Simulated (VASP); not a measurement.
# CoSi2 (Fm-3m) in VASP: vibrations by perturbation theory with PBE

Aim: the vibrations by perturbation theory of CoSi2 with PBE.

Program: VASP 6.6.1. These are calculated values, not measurements. Logs are shortened: lines on timing, memory, paths and dates and some standing lists are left out, and cuts for length are marked.

**1. The cell of the first run**

It takes space group Fm-3m (No. 225, cubic). The conventional cell has a = 5.360 Å, b = 5.360 Å, c = 5.360 Å, α = 90.00°, β = 90.00°, γ = 90.00°. Within 3.1 Å of Co (site symmetry m-3m) lie 8 Si at 2.32 Å. Si (site symmetry -43m) has 4 Co at 2.32 Å and 6 Si at 2.68 Å within 3.1 Å.

**2. Vibrations by perturbation theory, PBE**

Contents of INCAR:

```
SYSTEM = CoSi2
PREC = Accurate ; ENCUT = 520
EDIFF = 1E-8 ; ISMEAR = 0
SIGMA = 0.15 ; LREAL = .FALSE.
LASPH = .TRUE. ; NELM = 100
ALGO = Normal ; ISIF = 2
LWAVE = .FALSE. ; LCHARG = .FALSE.
GGA = PE ; NBANDS = 16
IBRION = 8 ; NSW = 1
```

Contents of KPOINTS:

```
regular mesh
0
G
  16 16 16
  0 0 0
```

Contents of POSCAR:

```
CoSi2
1.0
    0.0000000000      2.6799390597      2.6799390597
    2.6799390597      0.0000000000      2.6799390597
    2.6799390597      2.6799390597      0.0000000000
Co Si
1 2
Direct
    0.0000000000      0.0000000000      0.0000000000
    0.2500000000      0.2500000000      0.2500000000
    0.7500000000      0.7500000000      0.7500000000
```

Potentials or basis: VASP PAW PBE potentials, release 64 (Co, Si).

On the command line:

```console
cat potpaw_PBE.64/Co/POTCAR potpaw_PBE.64/Si/POTCAR > POTCAR
mpirun -np 1 vasp_std > vasp.out
```

OUTCAR:

```text
SYSTEM = CoSi2
   PREC = Accurate
   ENCUT = 520
   EDIFF = 1E-8
   ISMEAR = 0
   LREAL = .FALSE.
   LASPH = .TRUE.
   NELM = 100
   ISIF = 2
   GGA = PE
   IBRION = 8
   NSW = 1

 ion  position               nearest neighbor table
   1  0.000  0.000  0.000-   3 2.32   3 2.32   3 2.32   2 2.32   2 2.32   2 2.32   3 2.32   2 2.32

   2  0.250  0.250  0.250-   1 2.32   1 2.32   1 2.32   1 2.32   3 2.68   3 2.68   3 2.68   3 2.68
                             3 2.68   3 2.68
   3  0.750  0.750  0.750-   1 2.32   1 2.32   1 2.32   1 2.32   2 2.68   2 2.68   2 2.68   2 2.68
                             2 2.68   2 2.68

  LATTYP: Found a face centered cubic cell.
 ALAT       =     5.3598781194

  Lattice vectors:

 A1 = (   0.0000000000,   2.6799390597,   2.6799390597)
 A2 = (   2.6799390597,   0.0000000000,   2.6799390597)
 A3 = (   2.6799390597,   2.6799390597,   0.0000000000)

Analysis of symmetry for initial positions (statically):
=====================================================================
 Subroutine PRICEL returns:
 Original cell was already a primitive cell.

 Routine SETGRP: Setting up the symmetry group for a
 face centered cubic supercell.

 Subroutine GETGRP returns: Found 48 space group operations
 (whereof 48 operations were pure point group operations)
 out of a pool of 48 trial point group operations.

The static configuration has the point symmetry O_h .

Analysis of symmetry for dynamics (positions and initial velocities):
=====================================================================
 Subroutine PRICEL returns:
 Original cell was already a primitive cell.

 Routine SETGRP: Setting up the symmetry group for a
 face centered cubic supercell.

 Subroutine GETGRP returns: Found 48 space group operations
 (whereof 48 operations were pure point group operations)
 out of a pool of 48 trial point group operations.

The dynamic configuration has the point symmetry O_h .

 Subroutine INISYM returns: Found 48 space group operations
 (whereof 48 operations are pure point group operations),
 and found     1 'primitive' translations

----------------------------------------------------------------------------------------

                                     Primitive cell

  volume of cell :      38.4950

  direct lattice vectors                    reciprocal lattice vectors
     0.000000000  2.679939060  2.679939060    -0.186571407  0.186571407  0.186571407
     2.679939060  0.000000000  2.679939060     0.186571407 -0.186571407  0.186571407
     2.679939060  2.679939060  0.000000000     0.186571407  0.186571407 -0.186571407

  length of vectors
     3.790006165  3.790006165  3.790006165     0.323151155  0.323151155  0.323151155

  position of ions in fractional coordinates (direct lattice)
     0.000000000  0.000000000  0.000000000
     0.250000000  0.250000000  0.250000000
     0.750000000  0.750000000  0.750000000

  ion indices of the primitive-cell ions
   primitive index   ion index
                 1           1
                 2           2
                 3           3

----------------------------------------------------------------------------------------

 KPOINTS: regular mesh

Automatic generation of k-mesh.
 Grid dimensions read from file:
 generate k-points for:   16   16   16

 Generating k-lattice:

  Cartesian coordinates                     Fractional coordinates (reciprocal lattice)
[... 92 lines left out ...]
 Gauss-broadening in eV      SIGMA  =   0.15
  energy-cutoff  :      520.00
  volume of cell :       38.50
 maximum number of plane-waves:      1056
   NGX = 15   NGY = 15   NGZ = 15

--------------------------------------- Ionic step        1  -------------------------------------------

 number of electron      16.9999995 magnetization

 Free energy of the ion-electron system (eV)
  ---------------------------------------------------
  ext. energy  EPLUGINS =         0.00000000
  ---------------------------------------------------
  free energy    TOTEN  =       -19.30008562 eV

  energy without entropy =      -19.28840889  energy(sigma->0) =      -19.29424725

 E-fermi :  10.0496     XC(G=0): -11.7364

 val. band max:       10.0437140602   @ k =  -0.3750   0.1250   0.0000
 cond. band min:      10.0570447680   @ k =  -0.1250   0.1250   0.0000
 fundamental gap:      0.0133307079
 Fermi energy:        10.0495621934

 k-point     1 :       0.0000    0.0000    0.0000
  band No.  band energies     occupation
      1      -3.0443      2.00000
      2       5.9960      2.00000
      3       5.9960      2.00000
      4       5.9960      2.00000
      5       8.1637      2.00000
      6       8.1637      2.00000
[... 433 lines left out ...]
      3       5.9954      2.00000
      4       6.0785      2.00000
      5       8.0708      2.00000
      6       8.1612      2.00000
[... 8 lines left out ...]
     15      15.3460      0.00000
     16      15.9176      0.00000

 [... further k-points ...]
[... 5 lines left out ...]
  --------------------------------------------------------------------------------------
  -------------------------------------------------------------------------------------
  Total       -0.0340636     -0.0340636     -0.0340636      0.0000000      0.0000000      0.0000000
  in kB       -1.4177398     -1.4177398     -1.4177398      0.0000000      0.0000000      0.0000000
  external PRESSURE =      -1.4177398 kB  Pullay stress =       0.0000000 kB

 VOLUME and BASIS-vectors are now :
 -----------------------------------------------------------------------------
  energy-cutoff  :      520.00
  volume of cell :       38.50
      direct lattice vectors                 reciprocal lattice vectors
     0.000000000  2.679939060  2.679939060    -0.186571407  0.186571407  0.186571407
     2.679939060  0.000000000  2.679939060     0.186571407 -0.186571407  0.186571407
     2.679939060  2.679939060  0.000000000     0.186571407  0.186571407 -0.186571407

 POSITION                                       TOTAL-FORCE (eV/Angst)
 -----------------------------------------------------------------------------------
      0.00000      0.00000      0.00000        -0.000000     -0.000000     -0.000000
      1.33997      1.33997      1.33997        -0.000000      0.000000      0.000000
      4.01991      4.01991      4.01991         0.000000      0.000000     -0.000000
 -----------------------------------------------------------------------------------
    total drift:                               -0.000000     -0.000000      0.000000

  FREE ENERGIE OF THE ION-ELECTRON SYSTEM (eV)
  ---------------------------------------------------
  free  energy   TOTEN  =       -19.3000856202 eV

  energy  without entropy=      -19.2884088876  energy(sigma->0) =      -19.29424725

[... ionic steps 2 to 3 ...]

--------------------------------------- Ionic step        4  -------------------------------------------

------------------------ aborting loop because EDIFF is reached ----------------------------------------

[... ionic steps 5 to 6 ...]

--------------------------------------- Ionic step        7  -------------------------------------------

 Free energy of the ion-electron system (eV)
  ---------------------------------------------------
  ---------------------------------------------------
  free energy    TOTEN  =        -0.01832971 eV

  energy without entropy =       -0.01832971

------------------------ aborting loop because EDIFF is reached ----------------------------------------

 INTERNAL STRAIN TENSOR  FOR ION    2  DIRECTION 1   (eV/Angst):
 -----------------------------------------------------------------------------
     0.00940  0.00000  0.00000
    -0.00000  0.00167 -8.79508
     0.00000 -8.79508  0.00167

 INTERNAL STRAIN TENSOR FOR ION    3 for displacements in x,y,z  (eV/Angst):
          X           Y           Z          XY          YZ          ZX
  --------------------------------------------------------------------------------
  x     0.00000     0.00000     0.00000     0.00000     8.79508     0.00000
  y     0.00000     0.00000     0.00000    -0.00000     0.00000     8.79508
  z     0.00000     0.00000     0.00000     8.79508     0.00000     0.00000

 SECOND DERIVATIVES (NOT SYMMETRIZED)
 ------------------------------------
               1X          1Y          1Z          2X          2Y          2Z          3X          3Y          3Z
  1X   -11.585638    0.000000    0.000000    5.792819    0.000000    0.000000    5.792819    0.000000    0.000000
  1Y     0.000000  -11.585638    0.000000    0.000000    5.792819    0.000000    0.000000    5.792819    0.000000
  1Z     0.000000    0.000000  -11.585638    0.000000    0.000000    5.792819    0.000000    0.000000    5.792819
  2X     5.808249    0.000000    0.000000   -8.341894    0.000000    0.000000    2.533645    0.000000    0.000000
  2Y     0.000000    5.808249    0.000000    0.000000   -8.341894    0.000000    0.000000    2.533645    0.000000
  2Z     0.000000    0.000000    5.808249    0.000000    0.000000   -8.341894    0.000000    0.000000    2.533645
  3X     5.808249    0.000000    0.000000    2.533645    0.000000    0.000000   -8.341894    0.000000    0.000000
  3Y     0.000000    5.808249    0.000000    0.000000    2.533645    0.000000    0.000000   -8.341894    0.000000
  3Z     0.000000    0.000000    5.808249    0.000000    0.000000    2.533645    0.000000    0.000000   -8.341894

 Eigenvectors and eigenvalues of the dynamical matrix
 ----------------------------------------------------

   1 f  =    9.929299 THz    62.387623 2PiTHz  331.205749 cm-1    41.064261 meV
             X         Y         Z           dx          dy          dz
      0.000000  0.000000  0.000000     0.647717    0.247481   -0.080923
      1.339970  1.339970  1.339970    -0.469759   -0.179486    0.058690
      4.019909  4.019909  4.019909    -0.469759   -0.179486    0.058690
[... 43 lines left out ...]
   9 f/i=    0.006601 THz     0.041475 2PiTHz    0.220185 cm-1     0.027299 meV
             X         Y         Z           dx          dy          dz
      0.000000  0.000000  0.000000    -0.002463    0.004262   -0.715991
      1.339970  1.339970  1.339970    -0.001698    0.002939   -0.493614
      4.019909  4.019909  4.019909    -0.001698    0.002939   -0.493614

--------------------------------------------------------------------------------------------------------

 ELASTIC MODULI CONTR FROM IONIC RELAXATION (kBar)
 Direction    XX          YY          ZZ          XY          YZ          ZX
 --------------------------------------------------------------------------------
 XX           0.0000      0.0000      0.0000      0.0000      0.0000      0.0000
 YY           0.0000      0.0000      0.0000      0.0000      0.0000      0.0000
 ZZ           0.0000      0.0000      0.0000      0.0000      0.0000      0.0000
 XY           0.0000      0.0000      0.0000   -592.0588      0.0000     -0.0000
 YZ           0.0000      0.0000      0.0000      0.0000   -592.0588     -0.0000
 ZX           0.0000      0.0000      0.0000     -0.0000     -0.0000   -592.0588
 --------------------------------------------------------------------------------
```

It took 11 min on 1 thread of Intel Xeon Platinum 8259CL at 2.50GHz (Skylake/Cascade Lake), shared host; peak memory 0.82 GiB.

Results:

```
Highest phonon frequency at Γ : 331 cm⁻¹
```

Phonon frequencies in cm⁻¹ (negative: imaginary):
| q point | frequencies |
| --- | --- |
| (0.000, 0.000, 0.000) | 0 0 0 325 325 325 331 331 331 |

Caveat: the run has no spin polarisation.
